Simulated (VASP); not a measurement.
# TaC: relaxation of cell and atoms with LDA

TaC:

```xyz
2
Lattice="0.0000 2.2230 2.2230 2.2230 0.0000 2.2230 2.2230 2.2230 0.0000" Properties=species:S:1:pos:R:3 pbc="T T T"
Ta    0.0000    0.0000    0.0000
C     2.2230    2.2230    2.2230
```

```json
{"Program": "VASP 6.6.1", "Task": "relaxation of cell and atoms", "Functional": "LDA", "Potentials or basis": "VASP PAW LDA potentials, release 64 (Ta_pv, C)", "Cutoff": "600 eV", "k mesh": "10 × 10 × 10", "Occupations": "fermi-dirac, width 0.05 eV", "Spin": "no spin polarisation", "Dipole correction": "no", "Further INCAR settings": "ALGO = Normal; EDIFF = 1e-07; IBRION = 2; EDIFFG = -0.01; NSW = 80; ISIF = 3"}
```

```json
{
  "Relaxed volume": "10.80 Å³/atom",
  "Relaxed cell": "a = 3.126 Å, b = 3.126 Å, c = 3.126 Å, α = 60.00°, β = 60.00°, γ = 60.00°",
  "Space group after relaxing (to 0.1 Å)": "Fm-3m (No. 225)",
  "Energy gained by relaxing": "3.6 meV/atom",
  "Ionic steps": "3",
  "Pressure after relaxing": "-0.1 GPa",
  "Band gap on the k mesh": "zero (an odd number of electrons rules out a gap without spin polarisation)"
}
```

Step by step:
```
step  energy change (eV)  largest force (eV/Å)  pressure (GPa)  volume (Å³)
   1              0.0000                0.0000           -5.97        21.97
   2              0.0380                0.0000           16.68        20.70
   3             -0.0071                0.0000           -0.10        21.60
```

Final structure:
```
Ta C
1.0
     0.00000    2.21045    2.21045
     2.21045    0.00000    2.21045
     2.21045    2.21045    0.00000
Ta C
1 1
Direct
  0.00000 0.00000 0.00000
  0.50000 0.50000 0.50000
```

Levels at points of the mesh, in eV from the Fermi level:
| k point | band 5 | band 6 | band 7 | band 8 | band 9 | band 10 | band 11 |
| --- | --- | --- | --- | --- | --- | --- | --- |
| (0.00, 0.00, 0.00) | -1.33 | -1.33 | -1.33 | -0.36 | -0.36 | -0.36 | 0.73 |
| (0.50, 0.00, 0.00) | -8.76 | -5.51 | -5.51 | 2.85 | 2.85 | 3.88 | 5.69 |
| (0.50, 0.50, 0.00) | -4.61 | -4.42 | -1.61 | -1.61 | 2.76 | 4.28 | 4.28 |

Run time: 51 s on 1 thread of Intel Xeon 8259CL, on a shared host, peak memory 0.16 GiB.

Caveat: spin-orbit coupling is left out, which moves the levels of the heavy elements. Zero-point motion and thermal expansion aren't in these numbers.
